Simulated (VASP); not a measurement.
# Hf in VASP: single point with PBE+D3(BJ)

Aim: the single point of Hf with PBE+D3(BJ).

Everything below comes from runs of VASP 6.6.1. Logs are shortened: lines on timing, memory, paths and dates and some standing lists are left out, and cuts for length are marked.

## Step 1: The cell of the first run

The cell holds a slab with vacuum, 4 atoms: a = 3.091 Å, b = 3.091 Å, c = 24.410 Å, α = 90.00°, β = 90.00°, γ = 120.00°.

## Step 2: Single point, PBE+D3(BJ)

Input file INCAR:

```
SYSTEM = Hf
PREC = Accurate
ENCUT = 400
EDIFF = 1E-6
ISMEAR = 1
SIGMA = 0.1
LREAL = .FALSE.
LASPH = .TRUE.
NELM = 120
ALGO = Normal
ISIF = 2
LWAVE = .FALSE.
LCHARG = .FALSE.
LDIPOL = .TRUE.
IDIPOL = 3
DIPOL = 0.5 0.5 0.442
GGA = PE
IVDW = 12
NBANDS = 28
GGA_COMPAT = .FALSE.
NELMDL = -8
```

Input file KPOINTS:

```
Automatic mesh
0
G
  12 12 1
  0 0 0
```

Input file POSCAR:

```
Hf
1.0
    3.0912747191      0.0000000000      0.0000000000
   -1.5456373596      2.6771224368      0.0000000000
    0.0000000000      0.0000000000     24.4101964101
Hf
4
Direct
    0.3333333333      0.6666666667      0.2867654107
    0.6666666667      0.3333333333      0.3866789338
    0.3333333333      0.6666666667      0.4922087701
    0.6666666667      0.3333333333      0.6037942186
```

Potentials or basis: VASP PAW PBE potentials, release 64 (Hf_pv).

Run with:

```console
$ cat potpaw_PBE.64/Hf_pv/POTCAR > POTCAR
$ mpirun -np 1 vasp_std > vasp.out
```

OUTCAR:

```text
SYSTEM = Hf
   PREC = Accurate
   ENCUT = 400
   EDIFF = 1E-6
   ISMEAR = 1
   LREAL = .FALSE.
   LASPH = .TRUE.
   NELM = 120
   ISIF = 2
   GGA = PE
   IVDW = 12
   NELMDL = -8
 IVDW          = 12

 ion  position               nearest neighbor table
   1  0.333  0.667  0.287-   2 3.02   2 3.02   2 3.02
   2  0.667  0.333  0.387-   1 3.02   1 3.02   1 3.02   3 3.13   3 3.13   3 3.13
   3  0.333  0.667  0.492-   2 3.13   2 3.13   2 3.13   4 3.26   4 3.26   4 3.26
   4  0.667  0.333  0.604-   3 3.26   3 3.26   3 3.26

  LATTYP: Found a hexagonal cell.
 ALAT       =     3.0912747191
 C/A-ratio  =     7.8964823991

  Lattice vectors:

 A1 = (   3.0912747191,   0.0000000000,   0.0000000000)
 A2 = (  -1.5456373596,   2.6771224368,   0.0000000000)
 A3 = (   0.0000000000,   0.0000000000,  24.4101964101)

Analysis of symmetry for initial positions (statically):
=====================================================================
 Subroutine PRICEL returns:
 Original cell was already a primitive cell.

 Routine SETGRP: Setting up the symmetry group for a
 hexagonal supercell.

 Subroutine GETGRP returns: Found  6 space group operations
 (whereof  6 operations were pure point group operations)
 out of a pool of 24 trial point group operations.

The static configuration has the point symmetry C_3v.

Analysis of symmetry for dynamics (positions and initial velocities):
=====================================================================
 Subroutine PRICEL returns:
 Original cell was already a primitive cell.

 Routine SETGRP: Setting up the symmetry group for a
 hexagonal supercell.

 Subroutine GETGRP returns: Found  6 space group operations
 (whereof  6 operations were pure point group operations)
 out of a pool of 24 trial point group operations.

The dynamic configuration has the point symmetry C_3v.

 Subroutine INISYM returns: Found  6 space group operations
 (whereof  6 operations are pure point group operations),
 and found     1 'primitive' translations

----------------------------------------------------------------------------------------

                                     Primitive cell

  volume of cell :     202.0120

  direct lattice vectors                    reciprocal lattice vectors
     3.091274719  0.000000000  0.000000000     0.323491146  0.186767700  0.000000000
    -1.545637360  2.677122437  0.000000000     0.000000000  0.373535400  0.000000000
     0.000000000  0.000000000 24.410196410     0.000000000  0.000000000  0.040966487
[... 88 lines left out ...]
   ISIF   =      2    stress and relaxation
   ISYM   =      2    0-nonsym 1-usesym 2-fastsym
   POTIM  = 0.5000    time-step for ionic-motion
   TEBEG  =    0.0;   TEEND  =   0.0 temperature during run
   PSTRESS=    0.0 pullay stress
   NELECT =      40.0000    total number of electrons
   NUPDOWN=      -1.0000    fix difference up-down
   EMIN   =  10.00;   EMAX   =-10.00  energy-range for DOS
   EFERMI =   0.00;   METHOD = LEGACY
   ISMEAR =     1;   SIGMA  =   0.10  broadening in eV -4-tet -1-fermi 0-gaus
   EFERMI_NEDOS =   21; number of points for ismear=-14 and -15
   IALGO  =     38    algorithm
   IMIX   =      4    mixing-type and parameters
     AMIX     =   0.40;   BMIX     =  1.00
     AMIX_MAG =   1.60;   BMIX_MAG =  1.00
  volume/ion in A,a.u.               =      50.50       340.81
  Fermi-wavevector in a.u.,A,eV,Ry     =   0.954192  1.803162 12.387866  0.910482
  Thomas-Fermi vector in A             =   2.082916
   LORBIT       =      0    0 simple, 1 ext, 2 COOP (PROOUT), +10 PAW based schemes
   GGA     = PE    functional components
   LHFCALC =     F    Hartree Fock is set to
   AEXX    =    0.0000 exact exchange contribution
   IVDW    =    12    specifies the selected vdW correction
   LEPSILON=     F    determine dielectric tensor
   LRPA    =     F    only Hartree local field effects (RPA)
 non-spin polarized calculation
 Methfessel and Paxton  Order N= 1 SIGMA  =   0.10
  energy-cutoff  :      400.00
  volume of cell :      202.01
 maximum number of plane-waves:      3709
   NGX = 11   NGY = 11   NGZ = 79

 dipolmoment           0.000000      0.000000      0.000005 electrons x Angstroem

 number of electron      40.0000000 magnetization

 dipolmoment           0.000000      0.000000     -0.002430 electrons x Angstroem

 Free energy of the ion-electron system (eV)
  ---------------------------------------------------
  ext. energy  EPLUGINS =         0.00000000
  ---------------------------------------------------
  free energy    TOTEN  =       -37.56512836 eV

  energy without entropy =      -37.56092113  energy(sigma->0) =      -37.56372595

 E-fermi :  -0.2590     XC(G=0):  -5.7345

 val. band max:       -0.2814740918   @ k =   0.3333   0.0833   0.0000
 cond. band min:      -0.2582545917   @ k =   0.0000   0.0000   0.0000
 fundamental gap:      0.0232195001
 Fermi energy:        -0.2589856506

 k-point     1 :       0.0000    0.0000    0.0000
  band No.  band energies     occupation
      1     -31.2071      2.00000
      2     -31.1287      2.00000
      3     -30.6798      2.00000
      4     -30.6207      2.00000
      5     -30.6207      2.00000
      6     -30.4571      2.00000
[... 578 lines left out ...]
     27       2.5832      0.00000
     28       3.4801      0.00000

------------------------ aborting loop because EDIFF is reached ----------------------------------------

 vacuum level on the upper side and lower side of the slab       (xc-potential included)        -0.270        -0.293

 Edisp (eV)   -1.39113

 E8    (eV) :    -0.7695

  FORCE on cell =-STRESS in cart. coord.  units (eV):
  Direction    XX          YY          ZZ          XY          YZ          ZX
  --------------------------------------------------------------------------------------
  -------------------------------------------------------------------------------------
  Total       0.10622     0.10622    -1.81369    -0.00000     0.00000     0.00000
  in kB       0.84245     0.84245   -14.38455    -0.00000     0.00000     0.00000
  external pressure =       -4.23 kB  Pullay stress =        0.00 kB

 VOLUME and BASIS-vectors are now :
 -----------------------------------------------------------------------------
  energy-cutoff  :      400.00
  volume of cell :      202.01
      direct lattice vectors                 reciprocal lattice vectors
     3.091274719  0.000000000  0.000000000     0.323491146  0.186767700  0.000000000
    -1.545637360  2.677122437  0.000000000     0.000000000  0.373535400  0.000000000
     0.000000000  0.000000000 24.410196410     0.000000000  0.000000000  0.040966487

 POSITION                                       TOTAL-FORCE (eV/Angst)
 -----------------------------------------------------------------------------------
     -0.00000      1.78475      7.00000        -0.000000      0.000000      0.007374
      1.54564      0.89237      9.43891        -0.000000     -0.000000     -0.094025
     -0.00000      1.78475     12.01491         0.000000      0.000000      0.792411
      1.54564      0.89237     14.73874        -0.000000      0.000000     -0.705760
 -----------------------------------------------------------------------------------
    total drift:                               -0.000000     -0.000000     -0.001236

  FREE ENERGIE OF THE ION-ELECTRON SYSTEM (eV)
  ---------------------------------------------------
  free  energy   TOTEN  =       -38.9562627043 eV

  energy  without entropy=      -38.9520554686  energy(sigma->0) =      -38.95486029

 vacuum level on the upper side and lower side of the slab         3.943         3.910
```

It took 7 min on 1 thread of Intel Xeon 8481C, shared host; peak memory 0.27 GiB.

Results:

```yaml
Free_energy: -38.9563 eV
Largest_force: 0.792 eV/Å
Band_gap_on_the_k_mesh: zero (bands 20 and 21 overlap by 0.93 eV)
Dispersion_energy_per_atom: -0.348 eV
```

Forces in eV/Å, atoms in the order of the input:
```
Hf   0.000  0.000  0.007
Hf   0.000  0.000 -0.094
Hf   0.000  0.000  0.792
Hf   0.000  0.000 -0.706
```

Caveat: spin-orbit coupling is left out, which moves the levels of the heavy elements.

The gap in the log of VASP goes by the Fermi energy; the results here count the filled bands.